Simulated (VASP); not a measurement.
Wanted: the native input for a VASP 6.6.1 run.

* Task: electric field gradients
* Functional: PBEsol
* Potentials or basis: VASP PAW PBE potentials, release 64 (C)
* Cutoff: 520 eV
* k mesh: 16 × 16 × 16
* Occupations: fermi-dirac, width 0.03 eV
* Spin: no spin polarisation
* Dipole correction: no
* Further INCAR settings: ALGO = Normal; EDIFF = 1e-08; NBANDS = 8

The structure of C lies in POSCAR:

```
C
1.0
   -1.1840853012      1.1840853012      1.1840853012
    1.1840853012     -1.1840853012      1.1840853012
    1.1840853012      1.1840853012     -1.1840853012
C
1
Direct
    0.0000000000      0.0000000000      0.0000000000
```

The input as run:

INCAR

```
SYSTEM = C
PREC = Accurate ; ENCUT = 520
EDIFF = 1E-8 ; ISMEAR = -1
SIGMA = 0.03 ; LREAL = .False.
LASPH = .True. ; NELM = 120
ALGO = Normal ; ISIF = 2
LWAVE = .False. ; LCHARG = .False.
GGA = PS ; LEFG = .True.
NBANDS = 8 ; GGA_COMPAT = .False.
```

KPOINTS

```
Automatic mesh
0
Gamma
  16 16 16
  0 0 0
```

Potentials or basis: VASP PAW PBE potentials, release 64 (C).

Command:

```sh
$ cat potpaw_PBE.64/C/POTCAR > POTCAR
$ mpirun -np 1 vasp_std > vasp.out
```

Results of the run:

| Item | Value |
| --- | --- |
| Pressure | -7.3 GPa |
| Band gap on the k mesh | zero (bands 2 and 3 overlap by 14.16 eV) |
| Largest electric field gradient by atom | under 0.05 V/Å² on every atom |

Caveat: the cell stands under tension; the PAW data sets were made with another functional, which shifts forces and pressure a little.

Wall time 3.7 s on 1 thread of Intel Xeon 8481C (shared host), peak memory 0.11 GiB.
